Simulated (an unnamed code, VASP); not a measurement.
## BN in VASP and in the unnamed code

```
B N
1.0
     3.60963    0.00000    0.00000
     0.00000   -3.60963    0.00000
     0.00000    0.00000   -3.60963
B N
4 4
Direct
  0.00000 0.00000 0.00000
  0.50000 0.50000 0.00000
  0.50000 0.00000 0.50000
  0.00000 0.50000 0.50000
  0.75000 0.75000 0.75000
  0.25000 0.25000 0.75000
  0.25000 0.75000 0.25000
  0.75000 0.25000 0.25000
```

Alike in both runs: task single point; functional r2SCAN; k mesh 6 × 6 × 6; occupations gaussian, width 0.05 eV; no spin polarisation.

|  | VASP | unnamed code |
| --- | --- | --- |
| version | VASP 6.6.1 | unnamed code |
| potentials or method | VASP PAW PBE potentials, release 64 (B_h, N_h) | scalar-relativistic, plane waves, PAW |
| plane-wave cutoff (eV) | 1460 | 500 |
| valence electrons in the cell | 32 | 32 |

|  | VASP | unnamed code | unnamed code less VASP |
| --- | --- | --- | --- |
| gap on the k mesh at the Fermi level (eV) | 5.00 | 5.00 | +0.005 |
| least direct gap on the mesh (eV) | 5.00 | 5.00 | +0.005 |
| pressure (GPa) | -0.5 | 0.0 | +0.50 |

VASP's potentials were made for PBE, not for r2SCAN. With one functional, cell and mesh, what is left measures potentials, basis and numerics.

How long it took:

|  | VASP | unnamed code |
| --- | --- | --- |
| wall time | not given | 2.3 s |
| run on | 1 core | 1 thread |
| processor | Intel Xeon Platinum 8259CL (Skylake/Cascade Lake) | Intel Xeon 6975P-C (Granite Rapids) |
| launch command | `mpirun -np 1 vasp_std > vasp.out` | `dft run input.yaml --threads 1 --pin off --max-ram 2560MiB --backend cpu --events-out ev --progress --plain --runs-dir out` |

Each time is that of a single run on a host shared with other jobs, which can slow it. A run may also have computed things that aren't shown. The unnamed code was a development build. These times show the scale of the cost.
